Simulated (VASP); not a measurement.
Set up this calculation in VASP 6.6.1, as the native input.

- Task: single point
- Functional: PBEsol
- Potentials or basis: VASP PAW PBE potentials, release 64 (Te, Ag, Cs_sv)
- Cutoff: 520 eV
- k mesh: 6 × 6 × 6
- Occupations: fermi-dirac, width 0.1 eV
- Spin: no spin polarisation
- Dipole correction: no
- Further INCAR settings: ALGO = Normal; EDIFF = 1e-07; NBANDS = 49

The structure of CsAgTe3 lies in POSCAR:

```
CsAgTe3
1.0
   -3.8656410000      3.8656410000      5.0755530000
    3.8656410000     -3.8656410000      5.0755530000
    3.8656410000      3.8656410000     -5.0755530000
Te Ag Cs
6 2 2
Direct
    0.7300000000      0.2300000000      0.9600000000
    0.2300000000      0.2700000000      0.5000000000
    0.2700000000      0.7700000000      0.0400000000
    0.7700000000      0.7300000000      0.5000000000
    0.7500000000      0.2500000000      0.5000000000
    0.2500000000      0.7500000000      0.5000000000
    0.5000000000      0.0000000000      0.5000000000
    0.0000000000      0.5000000000      0.5000000000
    0.2500000000      0.2500000000      0.0000000000
    0.7500000000      0.7500000000      0.0000000000
```

These files were run (other wordings do the same):

INCAR

```
PREC     = Accurate       # precision mode
ENCUT    = 520            # plane-wave cutoff, eV
EDIFF    = 1E-7           # SCF threshold, eV
ISMEAR   = -1             # smearing method
SIGMA    = 0.1            # smearing width, eV
LREAL    = F              # projectors in reciprocal space
LASPH    = T              # aspherical terms in the spheres
NELM     = 80             # most SCF steps
ALGO     = Normal         # electronic algorithm
ISIF     = 2              # what is computed and relaxed
LWAVE    = F              # write WAVECAR
LCHARG   = F              # write CHGCAR
GGA      = PS             # functional
NBANDS   = 49             # bands
```

KPOINTS

```
Automatic mesh
0
Gamma
  6 6 6
```

Potentials or basis: VASP PAW PBE potentials, release 64 (Te, Ag, Cs_sv).

Command:

```sh
$ cat potpaw_PBE.64/Te/POTCAR potpaw_PBE.64/Ag/POTCAR potpaw_PBE.64/Cs_sv/POTCAR > POTCAR
$ mpirun -np 1 vasp_std > vasp.out
```

It gave:

```yaml
Pressure: 7.5 GPa
Largest_force: 1.703 eV/Å
Band_gap_on_the_k_mesh: zero (bands 38 and 39 overlap by 0.99 eV)
```

Caveat: the cell stands under pressure; the PAW data sets were made with another functional, which shifts forces and pressure a little; spin-orbit coupling is left out, which moves the levels of the heavy elements.

It took 9 min on 1 thread of Intel Xeon 8481C, with other jobs on the host, peak memory 0.69 GiB.
